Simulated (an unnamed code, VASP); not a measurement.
**Two plane-wave programs on Si2Ni**

```
CELL_PARAMETERS angstrom
0.00000 2.72229 2.72229
2.72229 0.00000 2.72229
2.72229 2.72229 0.00000
ATOMIC_POSITIONS crystal
Si 0.25000 0.25000 0.25000
Si 0.75000 0.75000 0.75000
Ni 0.00000 0.00000 0.00000
```

Alike in both runs: functional PBE; k mesh 16 × 16 × 16; occupations methfessel-paxton of order 1, width 0.1 eV; no spin polarisation.

The unnamed code relaxed the structure, and its values are those at the end. VASP's run is a single point on that final structure, the one shown.

|  | VASP | unnamed code |
| --- | --- | --- |
| version | VASP 6.6.1 | unnamed code |
| potentials or method | VASP PAW PBE potentials, release 64 (Si, Ni) | scalar-relativistic, plane waves, PAW |
| plane-wave cutoff (eV) | 600 | 420 |
| valence electrons in the cell | 18 | 26 |

|  | VASP | unnamed code | unnamed code less VASP |
| --- | --- | --- | --- |
| gap on the k mesh at the Fermi level (eV) | none | none | - |
| pressure (GPa) | -0.1 | 0.0 | +0.09 |

A gap of «none» marks a metal or a gap that the smearing closes. VASP's potentials hold 18 valence electrons a cell and the unnamed code's 26, so a difference there can come from the potentials and not from the codes.

Cost of the runs:

- unnamed code: 4.4 s of wall time on 8 threads of an Intel Xeon Platinum 8488C (Sapphire Rapids), started by `dft run input.yaml --threads 8 --pin off --max-ram 30720MiB --backend cpu --events-out ev --progress --plain --runs-dir out`.

Each run was timed once on a shared host, so it is rough. The unnamed code's time covers its whole relaxation, of 5 steps. The unnamed code was a development build.
